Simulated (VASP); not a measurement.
# Tb4S (Im-3m) in VASP: a series of runs

Tb4S is run at these levels: PBE; tasks: relaxation of cell and atoms, single point.

All numbers are computed with VASP 6.6.1; they aren't measurements. Logs are shortened: lines on timing, memory, paths and dates and some standing lists are left out, and cuts for length are marked.

## 1. The cell of the first run

It takes space group Im-3m (No. 229, cubic). Conventional cell: a = 6.613 Å, b = 6.613 Å, c = 6.613 Å, α = 90.00°, β = 90.00°, γ = 90.00°. Tb (site symmetry -3m) has 2 S at 2.86 Å and 6 Tb at 3.31 Å within 3.8 Å. Within 3.8 Å of S (site symmetry m-3m) lie 8 Tb at 2.86 Å.

The cell was built from a structure type or drawn by symmetry, and may not be a known phase.

## 2. Relaxation of cell and atoms, PBE

Input file INCAR:

```
PREC = Accurate
ENCUT = 500
EDIFF = 1E-7
ISMEAR = 0
SIGMA = 0.1
LREAL = False
LASPH = True
NELM = 200
ALGO = Normal
ISIF = 3
LWAVE = False
LCHARG = False
GGA = PE
IBRION = 2
NSW = 100
EDIFFG = -0.01
GGA_COMPAT = False
NELMIN = 4
LMAXMIX = 6
```

Input file KPOINTS:

```
regular mesh
0
Gamma
  8 8 8
```

Input file POSCAR:

```
Tb4S
1.0
   -3.3063986810      3.3063986810      3.3063986810
    3.3063986810     -3.3063986810      3.3063986810
    3.3063986810      3.3063986810     -3.3063986810
Tb S
4 1
Direct
    0.0000000000      0.0000000000      0.5000000000
    0.5000000000      0.0000000000      0.0000000000
    0.0000000000      0.5000000000      0.0000000000
    0.5000000000      0.5000000000      0.5000000000
    0.0000000000      0.0000000000      0.0000000000
```

Potentials or basis: VASP PAW PBE potentials, release 64 (Tb_3, S), 4f in core.

On the command line:

```
$ cat potpaw_PBE.64/Tb_3/POTCAR potpaw_PBE.64/S/POTCAR > POTCAR
$ mpirun -np 1 vasp_std > vasp.out
```

OUTCAR:

```text
PREC = Accurate
   ENCUT = 500
   EDIFF = 1E-7
   ISMEAR = 0
   LREAL = False
   LASPH = True
   NELM = 200
   ISIF = 3
   GGA = PE
   IBRION = 2
   NSW = 100
   EDIFFG = -0.01
   NELMIN = 4

 ion  position               nearest neighbor table
   1  0.000  0.000  0.500-   5 2.86   5 2.86   4 3.31   2 3.31   3 3.31   3 3.31   2 3.31   4 3.31

   2  0.500  0.000  0.000-   5 2.86   5 2.86   4 3.31   1 3.31   4 3.31   3 3.31   1 3.31   3 3.31

   3  0.000  0.500  0.000-   5 2.86   5 2.86   4 3.31   1 3.31   2 3.31   1 3.31   4 3.31   2 3.31

   4  0.500  0.500  0.500-   5 2.86   5 2.86   3 3.31   1 3.31   2 3.31   3 3.31   1 3.31   2 3.31

   5  0.000  0.000  0.000-   1 2.86   2 2.86   3 2.86   4 2.86   1 2.86   3 2.86   2 2.86   4 2.86

  LATTYP: Found a body centered cubic cell.
 ALAT       =     6.6127973620

  Lattice vectors:

 A1 = (  -3.3063986810,   3.3063986810,   3.3063986810)
 A2 = (   3.3063986810,  -3.3063986810,   3.3063986810)
 A3 = (   3.3063986810,   3.3063986810,  -3.3063986810)

Analysis of symmetry for initial positions (statically):
=====================================================================
 Subroutine PRICEL returns:
 Original cell was already a primitive cell.

 Routine SETGRP: Setting up the symmetry group for a
 body centered cubic supercell.

 Subroutine GETGRP returns: Found 48 space group operations
 (whereof 48 operations were pure point group operations)
 out of a pool of 48 trial point group operations.

The static configuration has the point symmetry O_h .

Analysis of symmetry for dynamics (positions and initial velocities):
=====================================================================
 Subroutine PRICEL returns:
 Original cell was already a primitive cell.

 Routine SETGRP: Setting up the symmetry group for a
 body centered cubic supercell.

 Subroutine GETGRP returns: Found 48 space group operations
 (whereof 48 operations were pure point group operations)
 out of a pool of 48 trial point group operations.

The dynamic configuration has the point symmetry O_h .

 Subroutine INISYM returns: Found 48 space group operations
 (whereof 48 operations are pure point group operations),
 and found     1 'primitive' translations

----------------------------------------------------------------------------------------

                                     Primitive cell

  volume of cell :     144.5858

  direct lattice vectors                    reciprocal lattice vectors
    -3.306398681  3.306398681  3.306398681     0.000000000  0.151221933  0.151221933
     3.306398681 -3.306398681  3.306398681     0.151221933  0.000000000  0.151221933
     3.306398681  3.306398681 -3.306398681     0.151221933  0.151221933  0.000000000

  length of vectors
     5.726850506  5.726850506  5.726850506     0.213860109  0.213860109  0.213860109

  position of ions in fractional coordinates (direct lattice)
     0.000000000  0.000000000  0.500000000
     0.500000000  0.000000000  0.000000000
     0.000000000  0.500000000  0.000000000
     0.500000000  0.500000000  0.500000000
     0.000000000  0.000000000  0.000000000

  ion indices of the primitive-cell ions
   primitive index   ion index
                 1           1
                 2           2
                 3           3
                 4           4
                 5           5

----------------------------------------------------------------------------------------

 KPOINTS: regular mesh

Automatic generation of k-mesh.
 Grid dimensions read from file:
 generate k-points for:    8    8    8

 Generating k-lattice:

  Cartesian coordinates                     Fractional coordinates (reciprocal lattice)
[... 64 lines left out ...]
   IBRION =      2    ionic relax: 0-MD 1-quasi-New 2-CG
   NFREE  =      1    steps in history (QN), initial steepest desc. (CG)
   ISIF   =      3    stress and relaxation
   ISYM   =      2    0-nonsym 1-usesym 2-fastsym
   POTIM  = 0.5000    time-step for ionic-motion
   TEBEG  =    0.0;   TEEND  =   0.0 temperature during run
   PSTRESS=    0.0 pullay stress
   NELECT =      42.0000    total number of electrons
   NUPDOWN=      -1.0000    fix difference up-down
   EMIN   =  10.00;   EMAX   =-10.00  energy-range for DOS
   EFERMI =   0.00;   METHOD = LEGACY
   ISMEAR =     0;   SIGMA  =   0.10  broadening in eV -4-tet -1-fermi 0-gaus
   EFERMI_NEDOS =   21; number of points for ismear=-14 and -15
   IALGO  =     38    algorithm
   IMIX   =      4    mixing-type and parameters
     AMIX     =   0.40;   BMIX     =  1.00
     AMIX_MAG =   1.60;   BMIX_MAG =  1.00
  volume/ion in A,a.u.               =      28.92       195.14
  Fermi-wavevector in a.u.,A,eV,Ry     =   1.084217  2.048872 15.993997  1.175526
  Thomas-Fermi vector in A             =   2.220301
   LORBIT       =      0    0 simple, 1 ext, 2 COOP (PROOUT), +10 PAW based schemes
   GGA     = PE    functional components
   LHFCALC =     F    Hartree Fock is set to
   AEXX    =    0.0000 exact exchange contribution
   IVDW    =     0    specifies the selected vdW correction
   LEPSILON=     F    determine dielectric tensor
   LRPA    =     F    only Hartree local field effects (RPA)
 conjugate gradient relaxation of ions
 non-spin polarized calculation
 Gauss-broadening in eV      SIGMA  =   0.10
  energy-cutoff  :      500.00
  volume of cell :      144.59
 maximum number of plane-waves:      3700
 NGX is ok and might be reduce to    42
   NGX = 21   NGY = 21   NGZ = 21

--------------------------------------- Ionic step        1  -------------------------------------------

 number of electron      41.9999998 magnetization

 Free energy of the ion-electron system (eV)
  ---------------------------------------------------
  ext. energy  EPLUGINS =         0.00000000
  ---------------------------------------------------
  free energy    TOTEN  =       -23.66358877 eV

  energy without entropy =      -23.62656780  energy(sigma->0) =      -23.64507828

------------------------ aborting loop because EDIFF is reached ----------------------------------------

  FORCE on cell =-STRESS in cart. coord.  units (eV):
  Direction    XX          YY          ZZ          XY          YZ          ZX
  --------------------------------------------------------------------------------------
  -------------------------------------------------------------------------------------
  Total       -0.1038673     -0.1038673     -0.1038673      0.0000000      0.0000000      0.0000000
  in kB       -1.1509699     -1.1509699     -1.1509699      0.0000000      0.0000000      0.0000000
  external PRESSURE =      -1.1509699 kB  Pullay stress =       0.0000000 kB

 VOLUME and BASIS-vectors are now :
 -----------------------------------------------------------------------------
  energy-cutoff  :      500.00
  volume of cell :      144.59
      direct lattice vectors                 reciprocal lattice vectors
    -3.306398681  3.306398681  3.306398681     0.000000000  0.151221933  0.151221933
     3.306398681 -3.306398681  3.306398681     0.151221933  0.000000000  0.151221933
     3.306398681  3.306398681 -3.306398681     0.151221933  0.151221933  0.000000000

 POSITION                                       TOTAL-FORCE (eV/Angst)
 -----------------------------------------------------------------------------------
      1.65320      1.65320     -1.65320        -0.000000      0.000000      0.000000
     -1.65320      1.65320      1.65320         0.000000     -0.000000     -0.000000
      1.65320     -1.65320      1.65320        -0.000000     -0.000000      0.000000
      1.65320      1.65320      1.65320        -0.000000      0.000000     -0.000000
      0.00000      0.00000      0.00000        -0.000000     -0.000000      0.000000
 -----------------------------------------------------------------------------------
    total drift:                               -0.000000     -0.000000      0.000000

  FREE ENERGIE OF THE ION-ELECTRON SYSTEM (eV)
  ---------------------------------------------------
  free  energy   TOTEN  =       -23.6635887654 eV

  energy  without entropy=      -23.6265678020  energy(sigma->0) =      -23.64507828

--------------------------------------- Ionic step        2  -------------------------------------------

 number of electron      41.9999997 magnetization

 Free energy of the ion-electron system (eV)
  ---------------------------------------------------
  ext. energy  EPLUGINS =         0.00000000
  ---------------------------------------------------
  free energy    TOTEN  =       -23.66371452 eV

  energy without entropy =      -23.62678065  energy(sigma->0) =      -23.64524759

 E-fermi :   3.8497     XC(G=0):  -9.8513

 val. band max:        3.8469649112   @ k =   0.2500   0.1250   0.0000
 cond. band min:       3.8625683912   @ k =   0.2500   0.0000   0.0000
 fundamental gap:      0.0156034800
 Fermi energy:         3.8497426205

 k-point     1 :       0.0000    0.0000    0.0000
  band No.  band energies     occupation
      1     -19.4041      2.00000
      2     -19.4041      2.00000
      3     -19.4041      2.00000
      4     -19.2659      2.00000
      5     -19.2659      2.00000
      6     -19.2659      2.00000
[... 661 lines left out ...]
     24       4.5039      0.00000
     25       4.5546      0.00000

 [... further k-points ...]
[... 5 lines left out ...]
  --------------------------------------------------------------------------------------
  -------------------------------------------------------------------------------------
  Total        0.0202655      0.0202655      0.0202655      0.0000000      0.0000000      0.0000000
  in kB        0.2252421      0.2252421      0.2252421      0.0000000      0.0000000      0.0000000
  external PRESSURE =       0.2252421 kB  Pullay stress =       0.0000000 kB

 VOLUME and BASIS-vectors are now :
 -----------------------------------------------------------------------------
  energy-cutoff  :      500.00
  volume of cell :      144.15
      direct lattice vectors                 reciprocal lattice vectors
    -3.303085116  3.303085116  3.303085116     0.000000000  0.151373635  0.151373635
     3.303085116 -3.303085116  3.303085116     0.151373635  0.000000000  0.151373635
     3.303085116  3.303085116 -3.303085116     0.151373635  0.151373635  0.000000000

 POSITION                                       TOTAL-FORCE (eV/Angst)
 -----------------------------------------------------------------------------------
      1.65154      1.65154     -1.65154         0.000000     -0.000000      0.000000
     -1.65154      1.65154      1.65154        -0.000000      0.000000     -0.000000
      4.95463      1.65154     -1.65154        -0.000000     -0.000000     -0.000000
      1.65154      1.65154      1.65154        -0.000000      0.000000      0.000000
      0.00000      6.60617      0.00000         0.000000     -0.000000     -0.000000
 -----------------------------------------------------------------------------------
    total drift:                               -0.000000     -0.000000      0.000000

  FREE ENERGIE OF THE ION-ELECTRON SYSTEM (eV)
  ---------------------------------------------------
  free  energy   TOTEN  =       -23.6637145185 eV

  energy  without entropy=      -23.6267806521  energy(sigma->0) =      -23.64524759

 reached required accuracy - stopping structural energy minimisation
```

Run time: 63 s. Hardware: 1 thread of Intel Xeon 6975P-C (Granite Rapids), shared host; peak memory 0.31 GiB.

Results:

| Quantity | Value |
| --- | --- |
| Free energy | -23.6637 eV |
| Relaxed volume | 28.83 Å³/atom |
| Relaxed cell | a = 5.721 Å, b = 5.721 Å, c = 5.721 Å, α = 109.47°, β = 109.47°, γ = 109.47° |
| Space group after relaxing (to 0.1 Å) | Im-3m (No. 229) |
| Energy gained by relaxing | 0.0 meV/atom |
| Ionic steps | 2 |
| Pressure after relaxing | 0.0 GPa |
| Band gap on the k mesh | zero (bands 21 and 22 overlap by 0.90 eV) |

Step by step:
| step | energy change (eV) | largest force (eV/Å) | pressure (GPa) | volume (Å³) |
| --- | --- | --- | --- | --- |
| 1 | 0.0000 | 0.0000 | -0.12 | 144.59 |
| 2 | -0.0001 | 0.0000 | 0.02 | 144.15 |

Final structure:
```cif
data_structure
_symmetry_space_group_name_H-M 'P 1'
_symmetry_Int_Tables_number 1
_cell_length_a 5.7211
_cell_length_b 5.7211
_cell_length_c 5.7211
_cell_angle_alpha 109.471
_cell_angle_beta 109.471
_cell_angle_gamma 109.471
_cell_volume 144.15
loop_
_atom_site_label
_atom_site_type_symbol
_atom_site_fract_x
_atom_site_fract_y
_atom_site_fract_z
_atom_site_occupancy
Tb1 Tb 0.00000 0.00000 0.50000 1
Tb2 Tb 0.50000 0.00000 0.00000 1
Tb3 Tb 0.00000 0.50000 0.00000 1
Tb4 Tb 0.50000 0.50000 0.50000 1
S1 S 0.00000 0.00000 0.00000 1
```

Caveat: spin-orbit coupling is left out, which moves the levels of the heavy elements; the 4f electrons are frozen in the core, so they carry no moment and show no levels; the run has no spin polarisation. With open d or f shells a metallic result of PBE can be an artefact of self-interaction; +U or a hybrid may open a gap.

[end of part 1 of 2]
